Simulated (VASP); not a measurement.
# Hf7SiO15 (a cell with a defect) in VASP: a series of runs, part 2 of 2

VASP 6.6.1.

### Step 3. Single point, PBE

Contents of INCAR:

```
SYSTEM = Hf7SiO15
ALGO = Normal
EDIFF = 1E-6
ENCUT = 520
GGA = PE
GGA_COMPAT = .FALSE.
ISIF = 2
ISMEAR = -1
LASPH = .TRUE.
LCHARG = .FALSE.
LREAL = .FALSE.
LWAVE = .FALSE.
NBANDS = 99
NELECT = 162.0
NELM = 120
PREC = Accurate
SIGMA = 0.01
```

Contents of KPOINTS:

```
k-points
0
G
  1 1 1
  0 0 0
```

Contents of POSCAR:

```
Hf7SiO15
1.0
   -3.6047748000      3.6047748000      5.2647067900
    3.6047748000     -3.6047748000      5.2647067900
    3.6047748000      3.6047748000     -5.2647067900
Hf Si O
7 1 15
Direct
   -0.0094822192      0.0198337591      0.4839368884
   -0.0484646451      0.4978643516     -0.0604026637
    0.4960737853     -0.0102513255     -0.0135958563
    0.0060578216     -0.0233841009     -0.0506401953
    0.0117269776      0.5110958979      0.4716992307
    0.4956294637      0.0009884393      0.4807125538
    0.4878791922      0.5143106630      0.0168966172
    0.4683963620      0.5504410157      0.5599449652
    0.1473676107      0.3506546510      0.8015196955
    0.1056879102      0.8705281993      0.2562024124
    0.6542324223      0.8192735228      0.8044183509
    0.4542953070      0.1527437371      0.7991249550
    0.4695984697      0.6413481723      0.3314101619
    0.8187419967      0.2053909213      0.2953922392
    0.9507293325      0.6369032094      0.7567450538
    0.1963773277      0.3915280761      0.3001653529
    0.1124749990      0.8937041066      0.7051752581
    0.6068853259      0.3920859159      0.6563848316
    0.6575875922      0.8688156278      0.2590063324
    0.3466700441      0.0315518847      0.1785431922
    0.3623490607      0.6266866554      0.7621767385
    0.8411563540      0.1381962135      0.7764842897
    0.8320350111      0.5392504243      0.1753145578
```

Potentials or basis: VASP PAW PBE potentials, release 64 (Hf_pv, Si, O).

Run with:

```bash
> cat potpaw_PBE.64/Hf_pv/POTCAR potpaw_PBE.64/Si/POTCAR potpaw_PBE.64/O/POTCAR > POTCAR
> mpirun -np 1 vasp_gam > vasp.out
```

It took 1.7 min on 1 thread of Intel Xeon 8481C, shared host; peak memory 0.41 GiB.

It converged, with:

| Property | Result |
| --- | --- |
| Free energy | -234.1437 eV |
| Largest force | 0.194 eV/Å |

Forces in eV/Å, atoms in the order of the input:
```
Hf   0.038 -0.010 -0.071
Hf  -0.046 -0.125 -0.012
Hf  -0.072  0.076 -0.040
Hf  -0.163  0.011  0.074
Hf   0.031  0.016  0.022
Hf  -0.016  0.006  0.111
Hf   0.054 -0.021  0.030
Si  -0.022 -0.006  0.054
O   -0.007  0.016  0.006
O    0.026 -0.006 -0.028
O    0.160  0.017  0.051
O    0.000  0.008 -0.010
O   -0.032 -0.064  0.106
O   -0.010 -0.023  0.010
O    0.029  0.041  0.020
O    0.029 -0.099 -0.128
O    0.024 -0.008 -0.010
O   -0.046  0.188 -0.017
O   -0.015  0.021 -0.001
O   -0.043 -0.004 -0.039
O    0.105 -0.038 -0.071
O   -0.020 -0.018 -0.030
O   -0.002  0.023 -0.028
```

Levels at points of the mesh, in eV from the Fermi level:
| k point | band 79 | band 80 | band 81 | band 82 | band 83 | band 84 |
| --- | --- | --- | --- | --- | --- | --- |
| (0.00, 0.00, 0.00) | -0.72 | -0.55 | -0.36 | 3.42 | 3.94 | 4.15 |

Caveat: the k points lie up to 1.06 Å⁻¹ apart, too coarse for converged energies, forces and pressures; the cell carries a net charge on a neutralising background, which shifts energy and pressure; the cell is charged against a uniform background, so pressure and absolute levels hang on convention; spin-orbit coupling is left out, which moves the levels of the heavy elements.

### Step 4. Single point, PBE

Contents of INCAR:

```
SYSTEM = Hf7SiO15
PREC = Accurate
ENCUT = 520
EDIFF = 1E-6
ISMEAR = -1
SIGMA = 0.01
LREAL = .FALSE.
LASPH = .TRUE.
NELM = 120
ALGO = Normal
ISIF = 2
LWAVE = .FALSE.
LCHARG = .FALSE.
GGA = PE
NBANDS = 99
GGA_COMPAT = .FALSE.
```

Contents of KPOINTS:

```
Automatic mesh
0
G
  1 1 1
  0 0 0
```

Contents of POSCAR:

```
Hf7SiO15
1.0
   -3.6047748000      3.6047748000      5.2647067900
    3.6047748000     -3.6047748000      5.2647067900
    3.6047748000      3.6047748000     -5.2647067900
Hf Si O
7 1 15
Direct
   -0.0053086254     -0.0115618593      0.4567773554
   -0.0231408163      0.4900705777     -0.0373733472
    0.4429748540     -0.0409636988     -0.0482439291
   -0.0314037233     -0.0390793762     -0.0573944314
    0.0057483444      0.5063471613      0.4734240264
    0.4777924176      0.0353918271      0.4679511464
    0.4830099180      0.4653952254      0.0010705246
    0.5008537672      0.5408007842      0.5305710082
    0.1382781676      0.3073102247      0.8209376908
    0.1405379694      0.8368374997      0.2541443088
    0.6405701944      0.8041243781      0.8128485585
    0.4103121936      0.1168469819      0.7561559740
    0.5698991450      0.5356570614      0.3436003825
    1.0125395564      0.1835777860      0.3210243536
    0.9418385518      0.6136643757      0.7563712441
    0.2295115600      0.5164776140      0.3664531277
    0.0903775161      0.8835287276      0.7030862233
    0.5931994146      0.3927286390      0.6644562096
    0.6790854689      1.0022221597      0.3169820761
    0.3134769906      0.0756643539      0.1757211019
    0.3393412369      0.6380425593      0.8434912494
    0.8151647484      0.1484518098      0.8197116780
    0.8337799588      0.6019629809      0.2037261801
```

Run with:

```bash
> cat potpaw_PBE.64/Hf_pv/POTCAR potpaw_PBE.64/Si/POTCAR potpaw_PBE.64/O/POTCAR > POTCAR
> mpirun -np 1 vasp_gam > vasp.out
```

Wall time 69 s (1 thread of Intel Xeon 8481C, shared host); peak memory 0.41 GiB.

The run converged. Its results:

```
Free energy   : -221.7514 eV
Pressure      : -1.2 GPa
Largest force : 0.215 eV/Å
```

Forces in eV/Å, atoms in the order of the input:
```
Hf   0.038  0.030  0.029
Hf  -0.013 -0.025  0.054
Hf  -0.033 -0.018 -0.171
Hf  -0.040  0.043  0.023
Hf   0.042  0.091  0.106
Hf   0.083 -0.091  0.105
Hf   0.005  0.011 -0.060
Si  -0.021  0.029  0.008
O    0.019 -0.033  0.022
O    0.010 -0.001 -0.028
O    0.140  0.028  0.071
O    0.033  0.001  0.015
O   -0.130 -0.120  0.123
O    0.023 -0.023 -0.022
O    0.026  0.035  0.019
O    0.072 -0.131 -0.122
O   -0.033  0.024  0.010
O   -0.084  0.120 -0.093
O   -0.023  0.006  0.012
O   -0.087  0.013 -0.075
O    0.017  0.001  0.017
O   -0.031  0.012 -0.010
O   -0.012 -0.001 -0.032
```

Stress tensor (GPa, compression positive):
```
 0.24 -0.22 -0.05
-0.22 -2.92  1.04
-0.05  1.04 -0.88
```

Levels at points of the mesh, in eV from the Fermi level:
| k point | band 78 | band 79 | band 80 | band 81 | band 82 | band 83 | band 84 | band 85 | band 86 | band 87 |
| --- | --- | --- | --- | --- | --- | --- | --- | --- | --- | --- |
| (0.00, 0.00, 0.00) | -4.00 | -3.91 | -3.72 | -3.47 | -0.33 | 0.40 | 1.03 | 1.14 | 1.25 | 1.35 |

Caveat: the k points lie up to 1.06 Å⁻¹ apart, too coarse for converged energies, forces and pressures; spin-orbit coupling is left out, which moves the levels of the heavy elements.

### Step 5. Single point, PBE

Contents of INCAR:

```
SYSTEM = Hf7SiO15
ALGO = Normal
EDIFF = 1E-6
ENCUT = 520
GGA = PE
GGA_COMPAT = .False.
ISIF = 2
ISMEAR = -1
LASPH = .True.
LCHARG = .False.
LREAL = .False.
LWAVE = .False.
NBANDS = 99
NELM = 120
PREC = Accurate
SIGMA = 0.01
```

Contents of KPOINTS:

```
k-points
0
Gamma
  1 1 1
  0 0 0
```

Contents of POSCAR:

```
Hf7SiO15
1.0
   -3.6047748000      3.6047748000      5.2647067900
    3.6047748000     -3.6047748000      5.2647067900
    3.6047748000      3.6047748000     -5.2647067900
Hf Si O
7 1 15
Direct
   -0.0116056058      0.0206617358      0.5036690503
    0.0592391188      0.5302631339      0.0509123344
    0.4567719285     -0.0023330341     -0.0101332266
   -0.0189011818     -0.0005846423     -0.0199069301
   -0.0288706419      0.5154397821      0.5071649691
    0.4869158656      0.0226280549      0.5142357298
    0.4931207120      0.5255477030     -0.0162473395
    0.5152818377      0.5118343270      0.5193049785
    0.1456674366      0.3533143887      0.7919267245
    0.1523921838      0.8608940020      0.3454244909
    0.6076647614      0.8007782119      0.7239385661
    0.4674010310      0.1713574335      0.8366388103
    0.6266861749      0.3743706904      0.3510212344
    0.9523325956      0.1804401323      0.2867983598
    0.9602580669      0.6703532718      0.8350378781
    0.2402240156      0.4259023276      0.2852251686
    0.1143992189      0.9158362462      0.7430525202
    0.5719687616      0.4081457677      0.6987265890
    0.6655567426      0.8881702329      0.2181790940
    0.3286432967      0.0374859961      0.2052703819
    0.3151057864      0.6468191572      0.7764093890
    0.8403277330      0.1314127129      0.7627893981
    0.8428516098      0.5677046020      0.2282267397
```

Run with:

```bash
> cat potpaw_PBE.64/Hf_pv/POTCAR potpaw_PBE.64/Si/POTCAR potpaw_PBE.64/O/POTCAR > POTCAR
> mpirun -np 1 vasp_gam > vasp.out
```

Run time: 58 s. Hardware: 1 thread of Intel Xeon 8481C, shared host; peak memory 0.41 GiB.

It converged, with:

```yaml
Free_energy: -222.6500 eV
Pressure: -2.0 GPa
Largest_force: 0.197 eV/Å
```

Forces on the atoms (eV/Å):
```
Hf  -0.010  0.056  0.002
Hf   0.006  0.033  0.074
Hf  -0.004 -0.043 -0.188
Hf  -0.081  0.043  0.030
Hf   0.044  0.045 -0.010
Hf   0.103 -0.068  0.001
Hf  -0.077 -0.093  0.115
Si  -0.005  0.014 -0.010
O    0.009  0.014 -0.042
O   -0.022  0.001  0.001
O    0.100  0.026  0.097
O   -0.022 -0.005 -0.001
O   -0.119  0.053  0.098
O   -0.003 -0.019  0.039
O   -0.001  0.014  0.052
O   -0.002 -0.196  0.023
O    0.026  0.010  0.039
O    0.040  0.071 -0.142
O   -0.013 -0.004  0.030
O   -0.029  0.009 -0.018
O    0.051  0.021 -0.046
O   -0.021  0.006 -0.068
O    0.026  0.011 -0.076
```

Stress tensor (GPa, compression positive):
```
-3.99 -0.30 -1.05
-0.30  1.46  0.32
-1.05  0.32 -3.45
```

Levels at points of the mesh, in eV from the Fermi level:
```csv
k point,band 80,band 81,band 82,band 83,band 84,band 85
"(0.00, 0.00, 0.00)",-3.05,-2.81,-0.36,1.26,1.69,1.91
```

Caveat: the k points lie up to 1.06 Å⁻¹ apart, too coarse for converged energies, forces and pressures; spin-orbit coupling is left out, which moves the levels of the heavy elements.
